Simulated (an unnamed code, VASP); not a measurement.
## BN in VASP and in the unnamed code

INCAR

```
SYSTEM = BN
ALGO = Normal
EDIFF = 1E-6
ENCUT = 520
GGA = PE
ISIF = 2
ISMEAR = 0
LASPH = .TRUE.
LCHARG = .FALSE.
LREAL = .FALSE.
LWAVE = .FALSE.
NBANDS = 36
NELM = 100
PREC = Accurate
SIGMA = 0.05
```

The input KPOINTS:

```
k-points
0
G
  10 10 2
  0 0 0
```

The input POSCAR:

```
BN
1.0
    1.8123485118     -1.8123485118      0.0000000000
    1.8123485118      0.0000000000     -1.8123485118
    9.6659795530      6.0411012946      6.0411012946
B N
6 6
Direct
    0.7361201400     -0.2638798600      0.3958000000
    0.1805701400      0.1805701400      0.2291333333
    0.2916701400      0.2916701400      0.5624666667
    0.4027701400      0.4027701400      0.8958000000
   -0.1527798600     -0.1527798600      0.7291333333
    0.6250201400      0.6250201400      0.0624666667
    0.3750076400      0.3750076400      0.4374666667
   -0.1805423600     -0.1805423600      0.2708000000
   -0.0694423600     -0.0694423600      0.6041333333
    0.0416576400      0.0416576400      0.9374666667
   -0.5138923600     -0.5138923600      0.7708000000
    0.2639076400      0.2639076400      0.1041333333
```

Input for the unnamed code:

```yaml
crystal:
  lattice:
    - [1.8123485118, -1.8123485118, 0.0]
    - [1.8123485118, 0.0, -1.8123485118]
    - [9.665979553, 6.0411012946, 6.0411012946]
  atoms:
    - { symbol: B, position: [0.73612014, -0.26387986, 0.3958] }
    - { symbol: B, position: [0.18057014, 0.18057014, 0.2291333333] }
    - { symbol: B, position: [0.29167014, 0.29167014, 0.5624666667] }
    - { symbol: B, position: [0.40277014, 0.40277014, 0.8958] }
    - { symbol: B, position: [-0.15277986, -0.15277986, 0.7291333333] }
    - { symbol: B, position: [0.62502014, 0.62502014, 0.0624666667] }
    - { symbol: "N", position: [0.37500764, 0.37500764, 0.4374666667] }
    - { symbol: "N", position: [-0.18054236, -0.18054236, 0.2708] }
    - { symbol: "N", position: [-0.06944236, -0.06944236, 0.6041333333] }
    - { symbol: "N", position: [0.04165764, 0.04165764, 0.9374666667] }
    - { symbol: "N", position: [-0.51389236, -0.51389236, 0.7708] }
    - { symbol: "N", position: [0.26390764, 0.26390764, 0.1041333333] }
basis:
  ecutwfc: 420
kpoints:
  mp_grid: { grid: [10, 10, 2] }
hamiltonian:
  xc: pbe
scf:
  occupations: { method: gaussian, width: 0.05 }
output:
  forces: true
  stress: true
  eigenvalues: true
  write_density: true
  write_potential: true
  elf: true
  volumetric_format: npy
```

Alike in both runs: task single point; functional PBE; k mesh 10 × 10 × 2; occupations gaussian, width 0.05 eV; no spin polarisation.

```csv
,VASP,unnamed code
version,VASP 6.6.1,unnamed code
potentials or method,"VASP PAW PBE potentials, release 64 (B, N)","scalar-relativistic, plane waves, PAW"
plane-wave cutoff (eV),520,420
valence electrons in the cell,48,48
```

|  | VASP | unnamed code | unnamed code less VASP |
| --- | --- | --- | --- |
| gap on the k mesh at the Fermi level (eV) | 2.51 | 2.51 | +0.002 |
| least direct gap on the mesh (eV) | 4.05 | 4.06 | +0.003 |
| pressure (GPa) | -0.3 | -0.5 | -0.22 |
| traceless stress, the component that is largest in VASP (GPa) | 5.65 | 5.67 | +0.020 |
| rms of the force components (eV/Å) | 0.385 | 0.387 | +0.0024 |

Atom by atom the forces differ by 0.003 eV/Å (rms over components).

Cost of the runs:

- unnamed code: 5.5 s of wall time on 2 threads of an Intel Xeon Platinum 8488C (Sapphire Rapids), started by `dft run input.yaml --threads 2 --pin off --max-ram 5120MiB --backend cpu --events-out ev --progress --plain --runs-dir out`.

Each run was timed once on a host shared with other jobs, which can slow it. A run may also have computed things that aren't shown. The unnamed code was a development build. These times show the scale of the cost.
